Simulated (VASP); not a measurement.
# MnS (Fm-3m) in VASP: notebook, part 2 of 2

VASP 6.6.1.

## (4) Single point, r2SCAN, collinear spin, ferromagnetic start

This run uses another cell than the first one, of 17.31 Å³/atom.

File POSCAR:

```
MnS
1.0
    0.0000000000      2.5870196075      2.5870196075
    2.5870196075      0.0000000000      2.5870196075
    2.5870196075      2.5870196075      0.0000000000
Mn S
1 1
Direct
    0.0000000000      0.0000000000      0.0000000000
    0.5000000000      0.5000000000      0.5000000000
```

File INCAR.step1:

```
SYSTEM = MnS
ALGO     = Normal         ! electronic algorithm
EDIFF    = 1E-4           ! SCF threshold, eV
ENCUT    = 520            ! plane-wave cutoff, eV
GGA      = PE             ! functional
ISMEAR   = -1             ! smearing method
ISPIN    = 2              ! spin polarisation
LASPH    = .True.         ! aspherical terms in the spheres
LCHARG   = .False.        ! write CHGCAR
LMAXMIX  = 4              ! l up to which the mixer works
LREAL    = .False.        ! projectors in reciprocal space
LWAVE    = .True.         ! write WAVECAR
MAGMOM   = 4 0            ! initial moments
NBANDS   = 20             ! bands
NELM     = 150            ! most SCF steps
PREC     = Accurate       ! precision mode
SIGMA    = 0.05           ! smearing width, eV
```

File INCAR.step2:

```
SYSTEM = MnS
ALGO     = Normal         ! electronic algorithm
EDIFF    = 1E-6           ! SCF threshold, eV
ENCUT    = 520            ! plane-wave cutoff, eV
ISIF     = 2              ! what is computed and relaxed
ISMEAR   = -1             ! smearing method
ISPIN    = 2              ! spin polarisation
ISTART   = 1            
LASPH    = .True.         ! aspherical terms in the spheres
LCHARG   = .True.         ! write CHGCAR
LELF     = .True.         ! ELF
LMAXMIX  = 4              ! l up to which the mixer works
LMIXTAU  = .True.       
LORBIT   = 11             ! projections on sites
LREAL    = .False.        ! projectors in reciprocal space
LVHAR    = .True.       
LWAVE    = .False.        ! write WAVECAR
MAGMOM   = 4 0            ! initial moments
METAGGA  = R2SCAN         ! meta-GGA
NBANDS   = 20             ! bands
NELM     = 150            ! most SCF steps
PREC     = Accurate       ! precision mode
SIGMA    = 0.05           ! smearing width, eV
```

File KPOINTS:

```
k-points
0
Gamma
  9 9 9
  0 0 0
```

Potentials or basis: VASP PAW PBE potentials, release 64 (Mn_pv, S).

The run is started by

```
> cat potpaw_PBE.64/Mn_pv/POTCAR potpaw_PBE.64/S/POTCAR > POTCAR
> cp INCAR.step1 INCAR
> mpirun -np 1 vasp_std > vasp.out
> cp INCAR.step2 INCAR
> mpirun -np 1 vasp_std > vasp.out
```

OUTCAR:

```text
SYSTEM = MnS
   EDIFF = 1E-6
   ENCUT = 520
   ISIF = 2
   ISMEAR = -1
   ISPIN = 2
   ISTART = 1
   LASPH = .True.
   LORBIT = 11
   LREAL = .False.
   METAGGA = R2SCAN
   NELM = 150
   PREC = Accurate

 ion  position               nearest neighbor table
   1  0.000  0.000  0.000-   2 2.59   2 2.59   2 2.59   2 2.59   2 2.59   2 2.59
   2  0.500  0.500  0.500-   1 2.59   1 2.59   1 2.59   1 2.59   1 2.59   1 2.59

  LATTYP: Found a face centered cubic cell.
 ALAT       =     5.1740392150

  Lattice vectors:

 A1 = (   0.0000000000,   2.5870196075,   2.5870196075)
 A2 = (   2.5870196075,   0.0000000000,   2.5870196075)
 A3 = (   2.5870196075,   2.5870196075,   0.0000000000)
[... 1318 lines left out ...]
 -----------------------------------------------------------------------------
  energy-cutoff  :      520.00
  volume of cell :       34.63
      direct lattice vectors                 reciprocal lattice vectors
     0.000000000  2.587019607  2.587019607    -0.193272598  0.193272598  0.193272598
     2.587019607  0.000000000  2.587019607     0.193272598 -0.193272598  0.193272598
     2.587019607  2.587019607  0.000000000     0.193272598  0.193272598 -0.193272598

 POSITION                                       TOTAL-FORCE (eV/Angst)
 -----------------------------------------------------------------------------------
      0.00000      0.00000      0.00000         0.000000      0.000000      0.000000
      2.58702      2.58702      2.58702         0.000000     -0.000000     -0.000000
 -----------------------------------------------------------------------------------
    total drift:                               -0.000000      0.000000      0.000000

  FREE ENERGIE OF THE ION-ELECTRON SYSTEM (eV)
  ---------------------------------------------------
  free  energy   TOTEN  =       -24.8712941904 eV

  energy  without entropy=      -24.8679119414  energy(sigma->0) =      -24.86960307

 total charge

# of ion       s       p       d       tot
------------------------------------------
    1        0.224   6.168   4.906  11.298
    2        1.311   2.485   0.000   3.796
--------------------------------------------------
tot          1.534   8.653   4.906  15.093

 magnetization (x)

# of ion       s       p       d       tot
------------------------------------------
    1        0.051   0.039   4.387   4.476
    2        0.030   0.109   0.000   0.139
--------------------------------------------------
tot          0.081   0.147   4.387   4.615
```

OUTCAR.step1:

```text
SYSTEM = MnS
   EDIFF = 1E-4
   ENCUT = 520
   GGA = PE
   ISMEAR = -1
   ISPIN = 2
   LASPH = .True.
   LREAL = .False.
[... 1343 lines left out ...]
      0.00000      0.00000      0.00000        -0.000000      0.000000      0.000000
      2.58702      2.58702      2.58702         0.000000     -0.000000     -0.000000
 -----------------------------------------------------------------------------------
    total drift:                               -0.000000      0.000000      0.000000

  FREE ENERGIE OF THE ION-ELECTRON SYSTEM (eV)
  ---------------------------------------------------
  free  energy   TOTEN  =       -14.0799660327 eV

  energy  without entropy=      -14.0727783559  energy(sigma->0) =      -14.07637219
```

It took 4.3 min on 1 thread of Oxide Virtual Turin-like, shared host; peak memory 0.17 GiB.

What came out:

```yaml
Free_energy: -24.8713 eV
Pressure: 2.0 GPa
Net_moment: 4.96 μB per cell
Site_moments: Mn +4.48; S +0.14 μB
Valence_electrons_inside_the_program's_atomic_spheres: Mn 11.30; S 3.80
```

Levels at points of the mesh, in eV from the Fermi level:
Spin up:
```csv
k point,band 10,band 11,band 12,band 13,band 14,band 15
"(0.00, 0.00, 0.00)",-2.15,-2.15,-2.15,2.19,8.79,8.79
```
Spin down:
```
           k point  band 4  band 5  band 6  band 7  band 8  band 9  band 10  band 11
(0.00, 0.00, 0.00)  -15.10   -1.81   -1.81   -1.81    0.98    0.98     0.98     1.00
```

Caveat: the PAW data sets were made with another functional, which shifts forces and pressure a little; a cell with one magnetic atom can't hold antiferromagnetic order, which such compounds often take; semilocal functionals often make such compounds metallic where correlation or magnetic order opens a gap, which also shifts bond lengths.

## (5) Summary

```tsv
cell	gap on the mesh (eV)	pressure (GPa)	moment (μB)
a = 3.608 Å, angles 60.0°, 2 atoms	none	5.1	4.88
a = 3.634 Å, angles 60.0°, 2 atoms	none	3.5	4.92
a = 3.659 Å, angles 60.0°, 2 atoms	none	2.0	4.96
```

Alike in all rows: task single point; level r2SCAN; potentials or basis VASP PAW PBE potentials, release 64 (Mn_pv, S); spin collinear, ferromagnetic start; k mesh 9 × 9 × 9; cutoff (eV) 520; smearing fermi-dirac 0.05 eV.

Caveats: the PAW data sets were made with another functional, which shifts forces and pressure a little; a cell with one magnetic atom can't hold antiferromagnetic order, which such compounds often take; semilocal functionals often make such compounds metallic where correlation or magnetic order opens a gap, which also shifts bond lengths; the cell stands under pressure (at least some runs).

Total energies depend on the potentials used, so only differences within one code and one set of settings carry meaning.
